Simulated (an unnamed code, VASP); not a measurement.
**One calculation of Mn3AlN, two programs**

```
CELL_PARAMETERS angstrom
2.61648 -5.18098 0.00000
2.61648 5.18098 0.00000
0.00000 0.00000 3.51787
ATOMIC_POSITIONS crystal
Mn 0.73941 0.26059 0.00000
Mn 0.26059 0.73941 0.00000
Mn 0.50000 0.50000 0.00000
Al 0.00000 0.00000 0.00000
N 0.00000 0.00000 0.50000
```

Alike in both runs: functional PBE; k mesh 4 × 4 × 6; occupations gaussian, width 0.1 eV; collinear spin.

The unnamed code relaxed the structure, and its values are those at the end. VASP's run is a single point on that final structure, the one shown.

```csv
,VASP,unnamed code
version,VASP 6.6.1,unnamed code
potentials or method,"VASP PAW PBE potentials, release 64 (Mn_pv, Al, N)","scalar-relativistic, plane waves, PAW"
plane-wave cutoff (eV),520,420
valence electrons in the cell,47,53
```

```csv
,VASP,unnamed code,unnamed code less VASP
gap on the k mesh at the Fermi level (eV),none,none,-
pressure (GPa),-0.1,-0.2,-0.02
rms of the force components (eV/Å),0.009,0.005,-0.0047
net moment per atom (μB),0.87,0.87,+0.002
size of the moment on the site where the two differ most (μB),3.68,3.56,-0.123
```

Site moments also hang on the region over which each program counts them. A gap of «none» marks a metal or a gap that the smearing closes. VASP's potentials hold 47 valence electrons a cell and the unnamed code's 53, so a difference there can come from the potentials and not from the codes.

Run times:

|  | unnamed code | VASP |
| --- | --- | --- |
| wall time | 29 s | not given |
| run on | 1 thread | 1 core |
| processor | Arm Neoverse V1 | Intel Xeon Platinum 8488C (Sapphire Rapids) |
| launch command | `dft run input.yaml --threads 1 --pin off --max-ram 2560MiB --backend cpu --events-out ev --progress --plain --runs-dir out` | `mpirun -np 1 vasp_std > vasp.out` |

Each time is that of a single run on a shared host, so it is rough. The unnamed code's time covers its whole relaxation, of 2 steps. The unnamed code was a development build.
